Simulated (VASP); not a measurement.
# Mo (Im-3m) in VASP: a series of runs

Runs on Mo. Level: PBE. Tasks: single point, relaxation of cell and atoms.

Program: VASP 6.6.1. These are calculated values, not measurements. Logs are shortened: lines on timing, memory, paths and dates and some standing lists are left out, and cuts for length are marked.

### Step 1. The cell of the first run

Symmetry: Im-3m, No. 229, cubic system. The conventional cell has a = 3.161 Å, b = 3.161 Å, c = 3.161 Å, α = 90.00°, β = 90.00°, γ = 90.00°. Within 3.6 Å of Mo (site symmetry m-3m) lie 14 Mo at 2.74 to 3.16 Å.

### Step 2. Single point, PBE

INCAR

```
ALGO = Normal
EDIFF = 1E-6
ENCUT = 500
GGA = PE
GGA_COMPAT = F
ISIF = 2
ISMEAR = 0
LASPH = T
LCHARG = F
LREAL = F
LWAVE = F
NBANDS = 13
NELM = 120
PREC = Accurate
SIGMA = 0.3
```

KPOINTS

```
k-points
0
Gamma
  18 18 18
```

POSCAR

```
Mo
1.0
   -1.5806498508      1.5806498508      1.5806498508
    1.5806498508     -1.5806498508      1.5806498508
    1.5806498508      1.5806498508     -1.5806498508
Mo
1
Direct
    0.0000000000      0.0000000000      0.0000000000
```

Potentials or basis: VASP PAW PBE potentials, release 64 (Mo_sv).

Run with:

```console
$ cat potpaw_PBE.64/Mo_sv/POTCAR > POTCAR
$ mpirun -np 1 vasp_std > vasp.out
```

OUTCAR:

```text
EDIFF = 1E-6
   ENCUT = 500
   GGA = PE
   ISIF = 2
   ISMEAR = 0
   LASPH = T
   LREAL = F
   NELM = 120
   PREC = Accurate

 ion  position               nearest neighbor table
   1  0.000  0.000  0.000-

  LATTYP: Found a body centered cubic cell.
 ALAT       =     3.1612997016

  Lattice vectors:

 A1 = (  -1.5806498508,   1.5806498508,   1.5806498508)
 A2 = (   1.5806498508,  -1.5806498508,   1.5806498508)
 A3 = (   1.5806498508,   1.5806498508,  -1.5806498508)

Analysis of symmetry for initial positions (statically):
=====================================================================
 Subroutine PRICEL returns:
 Original cell was already a primitive cell.

 Routine SETGRP: Setting up the symmetry group for a
 body centered cubic supercell.

 Subroutine GETGRP returns: Found 48 space group operations
 (whereof 48 operations were pure point group operations)
 out of a pool of 48 trial point group operations.

The static configuration has the point symmetry O_h .

Analysis of symmetry for dynamics (positions and initial velocities):
=====================================================================
 Subroutine PRICEL returns:
 Original cell was already a primitive cell.

 Routine SETGRP: Setting up the symmetry group for a
 body centered cubic supercell.

 Subroutine GETGRP returns: Found 48 space group operations
 (whereof 48 operations were pure point group operations)
 out of a pool of 48 trial point group operations.

The dynamic configuration has the point symmetry O_h .

 Subroutine INISYM returns: Found 48 space group operations
 (whereof 48 operations are pure point group operations),
 and found     1 'primitive' translations

----------------------------------------------------------------------------------------

                                     Primitive cell

  volume of cell :      15.7967

  direct lattice vectors                    reciprocal lattice vectors
    -1.580649851  1.580649851  1.580649851     0.000000000  0.316325592  0.316325592
     1.580649851 -1.580649851  1.580649851     0.316325592  0.000000000  0.316325592
     1.580649851  1.580649851 -1.580649851     0.316325592  0.316325592  0.000000000

  length of vectors
     2.737765851  2.737765851  2.737765851     0.447351943  0.447351943  0.447351943

  position of ions in fractional coordinates (direct lattice)
     0.000000000  0.000000000  0.000000000

  ion indices of the primitive-cell ions
   primitive index   ion index
                 1           1

----------------------------------------------------------------------------------------
[... 82 lines left out ...]
   NUPDOWN=      -1.0000    fix difference up-down
   EMIN   =  10.00;   EMAX   =-10.00  energy-range for DOS
   EFERMI =   0.00;   METHOD = LEGACY
   ISMEAR =     0;   SIGMA  =   0.30  broadening in eV -4-tet -1-fermi 0-gaus
   EFERMI_NEDOS =   21; number of points for ismear=-14 and -15
   IALGO  =     38    algorithm
   IMIX   =      4    mixing-type and parameters
     AMIX     =   0.40;   BMIX     =  1.00
     AMIX_MAG =   1.60;   BMIX_MAG =  1.00
  volume/ion in A,a.u.               =      15.80       106.60
  Fermi-wavevector in a.u.,A,eV,Ry     =   1.572516  2.971625 33.644591  2.472808
  Thomas-Fermi vector in A             =   2.673939
   LORBIT       =      0    0 simple, 1 ext, 2 COOP (PROOUT), +10 PAW based schemes
   GGA     = PE    functional components
   LHFCALC =     F    Hartree Fock is set to
   AEXX    =    0.0000 exact exchange contribution
   IVDW    =     0    specifies the selected vdW correction
   LEPSILON=     F    determine dielectric tensor
   LRPA    =     F    only Hartree local field effects (RPA)
 non-spin polarized calculation
 Gauss-broadening in eV      SIGMA  =   0.30
  energy-cutoff  :      500.00
  volume of cell :       15.80
 maximum number of plane-waves:       418
   NGX =  9   NGY =  9   NGZ =  9

 number of electron      14.0000004 magnetization

 Free energy of the ion-electron system (eV)
  ---------------------------------------------------
  ext. energy  EPLUGINS =         0.00000000
  ---------------------------------------------------
  free energy    TOTEN  =       -10.94795803 eV

  energy without entropy =      -10.91710002  energy(sigma->0) =      -10.93252902

 E-fermi :  12.4268     XC(G=0): -13.3310

 val. band max:       12.4226329094   @ k =   0.3889   0.1111   0.0000
 cond. band min:      12.4477114500   @ k =  -0.3889   0.4444   0.2778
 fundamental gap:      0.0250785406
 Fermi energy:        12.4268192275

 k-point     1 :       0.0000    0.0000    0.0000
  band No.  band energies     occupation
      1     -48.8518      2.00000
      2     -22.1422      2.00000
      3     -22.1422      2.00000
      4     -22.1422      2.00000
      5       5.2243      2.00000
      6      11.0825      2.00000
      7      11.0825      2.00000
      8      11.0825      2.00000
      9      14.0696      0.00000
     10      14.0696      0.00000
     11      27.2410      0.00000
     12      27.2410      0.00000
     13      27.2410      0.00000
[... 354 lines left out ...]
  band No.  band energies     occupation
      1     -48.5981      2.00000
      2     -23.4125      2.00000
      3     -22.6122      2.00000
      4     -22.2117      2.00000
      5       7.5721      2.00000
      6       9.2286      2.00000
      7      12.4226      1.01574
      8      13.9695      0.00000
      9      15.0866      0.00000
     10      17.7398      0.00000
     11      23.9988      0.00000
     12      25.1659      0.00000
     13      29.2924      0.00000

 [... further k-points ...]

------------------------ aborting loop because EDIFF is reached ----------------------------------------

  FORCE on cell =-STRESS in cart. coord.  units (eV):
  Direction    XX          YY          ZZ          XY          YZ          ZX
  --------------------------------------------------------------------------------------
  -------------------------------------------------------------------------------------
  Total        0.0525343      0.0525343      0.0525343     -0.0000000      0.0000000     -0.0000000
  in kB        5.3282688      5.3282688      5.3282688     -0.0000000      0.0000000     -0.0000000
  external PRESSURE =       5.3282688 kB  Pullay stress =       0.0000000 kB

 VOLUME and BASIS-vectors are now :
 -----------------------------------------------------------------------------
  energy-cutoff  :      500.00
  volume of cell :       15.80
      direct lattice vectors                 reciprocal lattice vectors
    -1.580649851  1.580649851  1.580649851     0.000000000  0.316325592  0.316325592
     1.580649851 -1.580649851  1.580649851     0.316325592  0.000000000  0.316325592
     1.580649851  1.580649851 -1.580649851     0.316325592  0.316325592  0.000000000

 POSITION                                       TOTAL-FORCE (eV/Angst)
 -----------------------------------------------------------------------------------
      0.00000      0.00000      0.00000         0.000000     -0.000000      0.000000
 -----------------------------------------------------------------------------------
    total drift:                                0.000000     -0.000000      0.000000

  FREE ENERGIE OF THE ION-ELECTRON SYSTEM (eV)
  ---------------------------------------------------
  free  energy   TOTEN  =       -10.9479580281 eV

  energy  without entropy=      -10.9171000155  energy(sigma->0) =      -10.93252902
```

stdout:

```text
POSCAR found type information on POSCAR Mo
 POSCAR found :  1 types and       1 ions
 scaLAPACK will be used
 LDA part: xc-table for (Slater+PW92), standard interpolation
 POSCAR, INCAR and KPOINTS ok, starting setup
 FFT: planning ... GRIDC
 FFT: planning ... GRID_SOFT
 FFT: planning ... GRID
 WAVECAR not read
 entering main loop
```

Wall time 23 s (1 thread of Intel Xeon 8481C, shared host); peak memory 0.15 GiB.

What came out:

```
Free energy            : -10.9480 eV
Pressure               : 0.5 GPa
Band gap on the k mesh : zero (bands 7 and 8 overlap by 5.27 eV)
```

Caveat: so wide a smearing shifts energies and pressures.

### Step 3. Relaxation of cell and atoms, PBE

This run uses another cell than the first one, of 15.58 Å³/atom.

INCAR

```
  PREC = Accurate
  ENCUT = 500
  EDIFF = 1E-7
  ISMEAR = 0
  SIGMA = 0.3
  LREAL = False
  LASPH = True
  NELM = 120
  ALGO = Normal
  ISIF = 3
  LWAVE = False
  LCHARG = False
  GGA = PE
  IBRION = 2
  NSW = 100
  EDIFFG = -0.002
  GGA_COMPAT = False
  NELMIN = 4
```

KPOINTS

```
Automatic mesh
0
Gamma
  18 18 18
```

POSCAR

```
Mo
1.0
   -1.5734150000      1.5734150000      1.5734150000
    1.5734150000     -1.5734150000      1.5734150000
    1.5734150000      1.5734150000     -1.5734150000
Mo
1
Direct
    0.0000000000      0.0000000000      0.0000000000
```

Potentials or basis: VASP PAW PBE potentials, release 64 (Mo_sv).

Run with:

```console
$ cat potpaw_PBE.64/Mo_sv/POTCAR > POTCAR
$ mpirun -np 1 vasp_std > vasp.out
```

It took 37 s on 1 thread of Intel Xeon 8481C, shared host; peak memory 0.16 GiB.

It converged, with:

```yaml
Free_energy: -10.9479 eV
Relaxed_volume: 15.83 Å³/atom
Relaxed_cell: a = 2.740 Å, b = 2.740 Å, c = 2.740 Å, α = 109.47°, β = 109.47°, γ = 109.47°
Space_group_after_relaxing_to_0.1_Å: Im-3m (No. 229)
Energy_gained_by_relaxing: 3.2 meV/atom
Ionic_steps: 4
Pressure_after_relaxing: 0.0 GPa
Band_gap_on_the_k_mesh: zero (bands 7 and 8 overlap by 5.25 eV)
```

The path:
```
step  energy change (eV)  largest force (eV/Å)  pressure (GPa)  volume (Å³)
   1              0.0000                0.0000            4.23        15.58
   2              0.0199                0.0000          -10.20        16.53
   3             -0.0032                0.0000           -0.06        15.83
   4             -0.0032                0.0000            0.02        15.83
```

Final structure:
```yaml
crystal:
  lattice:
    - [-1.58168, 1.58168, 1.58168]
    - [1.58168, -1.58168, 1.58168]
    - [1.58168, 1.58168, -1.58168]
  atoms:
    - { symbol: Mo, position: [0.00000, 0.00000, 0.00000] }
```

Levels at points of the mesh, in eV from the Fermi level:
```
           k point  band 4  band 5  band 6  band 7  band 8  band 9  band 10  band 11
(0.00, 0.00, 0.00)  -34.57   -7.20   -1.34   -1.34   -1.34    1.64     1.64    14.81
(0.50, 0.00, 0.00)  -34.58   -5.25   -3.34    1.58    1.66    2.28     4.66    11.45
(0.50, 0.50, 0.50)  -35.50   -5.34   -5.34    3.91    3.91    3.91     8.97     8.97
```

Caveat: so wide a smearing shifts energies and pressures.

The gap in the log of VASP goes by the Fermi energy; the results here count the filled bands.